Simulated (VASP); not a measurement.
The system is Cu3Ge.

```
CELL_PARAMETERS angstrom
2.74179 0.00000 0.00000
-1.37089 2.37446 0.00000
0.00000 0.00000 8.27563
ATOMIC_POSITIONS crystal
Cu 0.00000 0.00000 0.50000
Cu 0.66667 0.33333 0.74203
Cu 0.66667 0.33333 0.25797
Ge 0.00000 0.00000 0.00000
```

```yaml
Program: VASP 6.6.1
Task: relaxation of cell and atoms
Functional: LDA
Potentials_or_basis: VASP PAW LDA potentials, release 64 (Cu_sv_GW, Ge_d)
Cutoff: 700 eV
k_mesh: 18 × 18 × 6
Occupations: gaussian, width 0.1 eV
Spin: no spin polarisation
```

At the start: pressure -13.8 GPa; volume 13.47 Å³/atom.

Problem. How do energy, volume and symmetry change on relaxing?

Solution. Over 8 steps the energy falls by 63.8 meV/atom and the volume is 12.12 Å³/atom (-10.0 %); space group P-6m2 (No. 187, to 0.1 Å) before and after.

Step by step:
```csv
step,energy change (eV),largest force (eV/Å),pressure (GPa),volume (Å³)
1,0.0000,0.1179,-13.76,53.88
2,-0.1286,0.1809,13.52,45.35
3,-0.2550,0.0389,-0.18,48.57
4,-0.2549,0.0408,0.13,48.46
5,-0.2552,0.0241,0.00,48.53
6,-0.2552,0.0038,-0.25,48.57
7,-0.2552,0.0207,-0.18,48.55
8,-0.2552,0.0002,0.02,48.48
```

Final structure:
```
CELL_PARAMETERS angstrom
2.64758 0.00000 0.00000
-1.32379 2.29287 0.00000
0.00000 0.00000 7.98567
ATOMIC_POSITIONS crystal
Cu 0.00000 0.00000 0.50000
Cu 0.66667 0.33333 0.74215
Cu 0.66667 0.33333 0.25785
Ge 0.00000 0.00000 0.00000
```

Time and hardware: the LDA cell relaxation behind this (4 atoms in its input) needed 58 min (wall time) on one MPI rank of Intel Xeon Platinum 8259CL (Skylake/Cascade Lake). The command was `mpirun -np 1 vasp_std > vasp.out`. The host was shared with other jobs.
